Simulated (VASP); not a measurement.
Runs of VASP 6.6.1 on Ba2AlO. The structure is that of space group P4/mmm (No. 123), or close to it. The cells are those of the table. 

```tsv
task	spin	cell	k mesh	gap on the mesh (eV)	pressure (GPa)	largest force (eV/Å)
single point	collinear, ferromagnetic start	a = 3.433, b = 3.433, c = 7.530 Å, 4 atoms	6 × 6 × 2	none	14.5	4.39
relaxation of cell and atoms	off	relaxed from a = 3.433, b = 3.433, c = 7.530 Å, 4 atoms	6 × 6 × 2	none	0.0	0.01
single point	off	a = 3.431, b = 3.431, c = 8.727 Å, 4 atoms	14 × 14 × 6	none	1.3	(a)
single point	off	a = 3.450, b = 3.450, c = 8.660 Å, 4 atoms	6 × 6 × 2	none	1.3	0.13
single point	off	a = 3.433, b = 3.433, c = 7.530 Å, 4 atoms	6 × 6 × 2	none	14.5	4.39
```

Alike in all rows: level PBE; potentials or basis VASP PAW PBE potentials, release 64 (Ba_sv, Al, O); cutoff (eV) 600; smearing gaussian 0.1 eV.

**Question.** Fill in the values left out.

**Answer.** (a) 0.15.

Caveats: some runs use coarse meshes; spin-orbit coupling is left out, which moves the levels of the heavy elements; an odd number of electrons without spin polarisation forces a metal (some runs); a magnetic or distorted state may lie lower (some runs); forces of over 1 eV/Å act on the atoms, so gaps and moduli don't describe the material at rest (some runs).

A k mesh can miss the band edges, and the runs leave out spin-orbit coupling on Ba.

A gap of «none» marks levels without a gap at the run's occupations.

Wall-clock times with 4 atoms in the input: PBE single point (4 runs), 45 s to 5.6 min each; PBE cell relaxation, 7.6 min. They ran on one MPI rank of Intel Xeon 6975P-C. Launch command: `mpirun -np 1 vasp_std > vasp.out`. Each time covers all that its run computed. The hosts were shared, so the times are rough.
